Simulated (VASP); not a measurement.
The system is SmS.

```xyz
2
Lattice="3.6191 0.0000 0.0000 0.0000 3.6191 0.0000 0.0000 0.0000 3.6191" Properties=species:S:1:pos:R:3 pbc="T T T"
Sm    0.0000    0.0000    0.0000
S     1.8096    1.8096    1.8096
```

Base run:

- Program: VASP 6.6.1
- Functional: LDA
- Potentials or basis: VASP PAW PBE potentials, release 64 (Sm, S)
- Cutoff: 600 eV
- k mesh: 5 × 5 × 5
- Occupations: gaussian, width 0.05 eV
- Spin: collinear spin
- Starting moments: [6.48, -0.06] μB
- Hubbard terms: Sm f U = 6.0 eV

Its results: band gap on the k mesh 0.06 eV; pressure -4.3 GPa.

**Question.** The run is repeated on the same cell with these changes: spin from collinear spin to no spin polarisation; further incar settings from ALGO = Normal; EDIFF = 1e-06; NBANDS = 22 to ALGO = Normal; EDIFF = 1e-06; NBANDS = 18. What comes out?

**Answer.** Band gap on the k mesh zero (bands 11 and 12 overlap by 0.02 eV); pressure -7.5 GPa.

Caveats: the cell stands under tension; the PAW data sets were made with another functional, which shifts forces and pressure a little; spin-orbit coupling is left out, which moves the levels of the heavy elements; the magnetic or orbital state may not be the lowest (at least some runs); an odd mesh through Γ misses points on the zone boundary, where band edges can lie (at least some runs); U without spin polarisation on a metal has little footing (at least some runs).

Of two timed runs behind this (LDA+U single point; inputs of 2 atoms), the shorter took 15 s of wall time and the longer 78 s, on one MPI rank of Intel Xeon 8481C. Launch command: `mpirun -np 1 vasp_std > vasp.out`. The hosts were shared with other jobs.
